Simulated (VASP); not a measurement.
# MoS2 in VASP: single point with PBEsol+D4

Aim: the single point of MoS2 with PBEsol+D4.

Program: VASP 6.6.1. These are calculated values, not measurements. Logs are shortened: lines on timing, memory, paths and dates and some standing lists are left out, and cuts for length are marked.

**1. The cell of the first run**

The cell holds a sheet with vacuum, 3 atoms: a = 3.125 Å, b = 3.125 Å, c = 30.040 Å, α = 90.00°, β = 90.00°, γ = 120.00°.

**2. Single point, PBEsol+D4**

Contents of INCAR:

```
ALGO     = Normal         # electronic algorithm
DIPOL    = 0.5 0.5 0.285
EDIFF    = 1E-6           # SCF threshold, eV
ENCUT    = 400            # plane-wave cutoff, eV
GGA      = PS             # functional
GGA_COMPAT= False        
IDIPOL   = 3            
ISIF     = 2              # what is computed and relaxed
ISMEAR   = 0              # smearing method
IVDW     = 13             # dispersion correction
LASPH    = True           # aspherical terms in the spheres
LCHARG   = False          # write CHGCAR
LDIPOL   = True         
LREAL    = False          # projectors in reciprocal space
LWAVE    = False          # write WAVECAR
NBANDS   = 20             # bands
NELM     = 120            # most SCF steps
NELMDL   = -8           
PREC     = Accurate       # precision mode
SIGMA    = 0.03           # smearing width, eV
```

Contents of KPOINTS:

```
k-points
0
Gamma
  12 12 1
```

Contents of POSCAR:

```
MoS2
1.0
    3.1251708465      0.0000000000      0.0000000000
   -1.5625854233      2.7064773442      0.0000000000
    0.0000000000      0.0000000000     30.0399999981
S Mo
2 1
Direct
    0.6666666667      0.3333333333      0.2329752647
    0.6666666667      0.3333333333      0.3369315263
    0.3333333333      0.6666666667      0.2849533955
```

Potentials or basis: VASP PAW PBE potentials, release 64 (S, Mo_sv).

Run with:

```console
$ cat potpaw_PBE.64/S/POTCAR potpaw_PBE.64/Mo_sv/POTCAR > POTCAR
$ mpirun -np 1 vasp_std > vasp.out
```

OUTCAR:

```text
EDIFF = 1E-6
   ENCUT = 400
   GGA = PS
   ISIF = 2
   ISMEAR = 0
   IVDW = 13
   LASPH = True
   LREAL = False
   NELM = 120
   NELMDL = -8
   PREC = Accurate

 ion  position               nearest neighbor table
   1  0.667  0.333  0.233-   3 2.39   3 2.39   3 2.39
   2  0.667  0.333  0.337-   3 2.39   3 2.39   3 2.39
   3  0.333  0.667  0.285-   1 2.39   2 2.39   1 2.39   2 2.39   1 2.39   2 2.39

  LATTYP: Found a hexagonal cell.
 ALAT       =     3.1251708465
 C/A-ratio  =     9.6122744879

  Lattice vectors:

 A1 = (   3.1251708465,   0.0000000000,   0.0000000000)
 A2 = (  -1.5625854233,   2.7064773442,   0.0000000000)
 A3 = (   0.0000000000,   0.0000000000,  30.0399999981)

Analysis of symmetry for initial positions (statically):
=====================================================================
 Subroutine PRICEL returns:
 Original cell was already a primitive cell.

 Routine SETGRP: Setting up the symmetry group for a
 hexagonal supercell.

 Subroutine GETGRP returns: Found 12 space group operations
 (whereof  6 operations were pure point group operations)
 out of a pool of 24 trial point group operations.

The static configuration has the point symmetry C_3v.
 The point group associated with its full space group is D_3h.

Analysis of symmetry for dynamics (positions and initial velocities):
=====================================================================
 Subroutine PRICEL returns:
 Original cell was already a primitive cell.

 Routine SETGRP: Setting up the symmetry group for a
 hexagonal supercell.

 Subroutine GETGRP returns: Found 12 space group operations
 (whereof  6 operations were pure point group operations)
 out of a pool of 24 trial point group operations.

The dynamic configuration has the point symmetry C_3v.
 The point group associated with its full space group is D_3h.

 Subroutine INISYM returns: Found 12 space group operations
 (whereof  6 operations are pure point group operations),
 and found     1 'primitive' translations

----------------------------------------------------------------------------------------

                                     Primitive cell

  volume of cell :     254.0845

  direct lattice vectors                    reciprocal lattice vectors
     3.125170847  0.000000000  0.000000000     0.319982506  0.184741986  0.000000000
    -1.562585423  2.706477344  0.000000000     0.000000000  0.369483972  0.000000000
[... 87 lines left out ...]
   ISIF   =      2    stress and relaxation
   ISYM   =      2    0-nonsym 1-usesym 2-fastsym
   POTIM  = 0.5000    time-step for ionic-motion
   TEBEG  =    0.0;   TEEND  =   0.0 temperature during run
   PSTRESS=    0.0 pullay stress
   NELECT =      26.0000    total number of electrons
   NUPDOWN=      -1.0000    fix difference up-down
   EMIN   =  10.00;   EMAX   =-10.00  energy-range for DOS
   EFERMI =   0.00;   METHOD = LEGACY
   ISMEAR =     0;   SIGMA  =   0.03  broadening in eV -4-tet -1-fermi 0-gaus
   EFERMI_NEDOS =   21; number of points for ismear=-14 and -15
   IALGO  =     38    algorithm
   IMIX   =      4    mixing-type and parameters
     AMIX     =   0.40;   BMIX     =  1.00
     AMIX_MAG =   1.60;   BMIX_MAG =  1.00
  volume/ion in A,a.u.               =      84.69       571.55
  Fermi-wavevector in a.u.,A,eV,Ry     =   0.765726  1.447012  7.977585  0.586336
  Thomas-Fermi vector in A             =   1.865909
   LORBIT       =      0    0 simple, 1 ext, 2 COOP (PROOUT), +10 PAW based schemes
   GGA     = PS    functional components
   LHFCALC =     F    Hartree Fock is set to
   AEXX    =    0.0000 exact exchange contribution
   IVDW    =    13    specifies the selected vdW correction
   LEPSILON=     F    determine dielectric tensor
   LRPA    =     F    only Hartree local field effects (RPA)
 non-spin polarized calculation
 Gauss-broadening in eV      SIGMA  =   0.03
  energy-cutoff  :      400.00
  volume of cell :      254.08
 maximum number of plane-waves:      4651
   NGX = 11   NGY = 11   NGZ = 97

 dipolmoment           0.000000      0.000000     -0.000006 electrons x Angstroem

 number of electron      26.0000004 magnetization

 dipolmoment           0.000000      0.000000      0.000004 electrons x Angstroem

 Free energy of the ion-electron system (eV)
  ---------------------------------------------------
  ext. energy  EPLUGINS =         0.00000000
  ---------------------------------------------------
  free energy    TOTEN  =       -23.42034839 eV

  energy without entropy =      -23.42034839  energy(sigma->0) =      -23.42034839

 E-fermi :  -2.9198     XC(G=0):  -2.6143

 val. band max:       -3.2513910450   @ k =   0.3333   0.3333   0.0000
 cond. band min:      -1.3835510801   @ k =   0.3333   0.3333   0.0000
 fundamental gap:      1.8678399649
 Fermi energy:        -2.9198076951

 k-point     1 :       0.0000    0.0000    0.0000
  band No.  band energies     occupation
      1     -63.9343      2.00000
      2     -38.1618      2.00000
      3     -37.8768      2.00000
      4     -37.8768      2.00000
      5     -17.5289      2.00000
      6     -16.1675      2.00000
[... 426 lines left out ...]
     19       4.3748      0.00000
     20       6.4298      0.00000

------------------------ aborting loop because EDIFF is reached ----------------------------------------

 vacuum level on the upper side and lower side of the slab       (xc-potential included)        -0.007        -0.008

  DFT-D4 for vdW energy calculation

  Edisp (eV):   -0.51427

  FORCE on cell =-STRESS in cart. coord.  units (eV):
  Direction    XX          YY          ZZ          XY          YZ          ZX
  --------------------------------------------------------------------------------------
  -------------------------------------------------------------------------------------
  Total      -0.09172    -0.09172    -0.11122     0.00000     0.00000    -0.00000
  in kB      -0.57836    -0.57836    -0.70133     0.00000     0.00000    -0.00000
  external pressure =       -0.62 kB  Pullay stress =        0.00 kB

 VOLUME and BASIS-vectors are now :
 -----------------------------------------------------------------------------
  energy-cutoff  :      400.00
  volume of cell :      254.08
      direct lattice vectors                 reciprocal lattice vectors
     3.125170847  0.000000000  0.000000000     0.319982506  0.184741986  0.000000000
    -1.562585423  2.706477344  0.000000000     0.000000000  0.369483972  0.000000000
     0.000000000  0.000000000 30.039999998     0.000000000  0.000000000  0.033288948

 POSITION                                       TOTAL-FORCE (eV/Angst)
 -----------------------------------------------------------------------------------
      1.56259      0.90216      6.99858         0.000000      0.000000      0.002063
      1.56259      0.90216     10.12142         0.000000      0.000000     -0.002063
     -0.00000      1.80432      8.56000        -0.000000      0.000000      0.000000
 -----------------------------------------------------------------------------------
    total drift:                                0.000001     -0.000000      0.000059

  FREE ENERGIE OF THE ION-ELECTRON SYSTEM (eV)
  ---------------------------------------------------
  free  energy   TOTEN  =       -23.9346205989 eV

  energy  without entropy=      -23.9346205989  energy(sigma->0) =      -23.93462060

 vacuum level on the upper side and lower side of the slab         2.661         2.661
```

Wall time 1.7 min (1 thread of Intel Xeon 8481C, shared host); peak memory 0.29 GiB.

What came out:

```yaml
Free_energy: -23.9346 eV
Band_gap_on_the_k_mesh: 1.87 eV
Dispersion_energy_per_atom: -0.171 eV
```

Forces on the atoms (eV/Å):
```
S    0.000  0.000  0.002
S    0.000  0.000 -0.002
Mo   0.000  0.000  0.000
```

Caveat: the PAW data sets were made with another functional, which shifts forces and pressure a little.
